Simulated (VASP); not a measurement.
Set up this calculation in VASP 6.6.1, as the native input.

```
Task                   : relaxation of cell and atoms
Functional             : PBEsol
Potentials or basis    : VASP PAW PBE potentials, release 64 (H)
Cutoff                 : 500 eV
k mesh                 : 10 × 10 × 10
Occupations            : gaussian, width 0.01 eV
Spin                   : no spin polarisation
Target pressure        : 5 GPa
Dipole correction      : no
Further INCAR settings : ALGO = Normal; EDIFF = 1e-07; IBRION = 2; EDIFFG = -0.001; NSW = 80; ISIF = 3
```

The structure of H lies in POSCAR:

```
H
1.0
   -1.7769730733      1.7769730733      2.2412526171
    1.7769730733     -1.7769730733      2.2412526171
    1.7769730733      1.7769730733     -2.2412526171
H
2
Direct
    0.9153141996      0.9153141996      0.0000000000
    0.0846858004      0.0846858004      0.0000000000
```

The input as run:

INCAR

```
ALGO = Normal ; EDIFF = 1E-7
EDIFFG = -0.001 ; ENCUT = 500
GGA = PS ; GGA_COMPAT = F
IBRION = 2 ; ISIF = 3
ISMEAR = 0 ; LASPH = T
LCHARG = F ; LREAL = F
LWAVE = F ; NELM = 120
NELMIN = 4 ; NSW = 80
PREC = Accurate ; PSTRESS = 50.0
SIGMA = 0.01
```

KPOINTS

```
k-points
0
Gamma
  10 10 10
```

Potentials or basis: VASP PAW PBE potentials, release 64 (H).

Run with:

```bash
$ cat potpaw_PBE.64/H/POTCAR > POTCAR
$ mpirun -np 1 vasp_std > vasp.out
```

It gave:

* Relaxed volume: 5.78 Å³/atom
* Relaxed cell: a = 2.533 Å, b = 2.533 Å, c = 2.533 Å, α = 119.59°, β = 119.59°, γ = 90.72°
* Space group after relaxing (to 0.1 Å): I4/mmm (No. 139)
* Energy change on relaxing (the run minimises the enthalpy): +45.2 meV/atom
* Ionic steps: 56
* Pressure after relaxing: 5.0 GPa
* Band gap on the k mesh: 6.74 eV (least direct gap 7.18 eV)

Caveat: the cell is relaxed towards a set pressure, so the run minimises the enthalpy, not the energy; the volume moved by over 15 % at a fixed basis, so the end points are rough; this functional lacks dispersion, which holds the molecules together, so the pressure and a relaxed volume are unreliable; the PAW data sets were made with another functional, which shifts forces and pressure a little.

Wall time 6.8 min on 1 thread of Intel Xeon 8481C, on a shared host, peak memory 0.16 GiB.
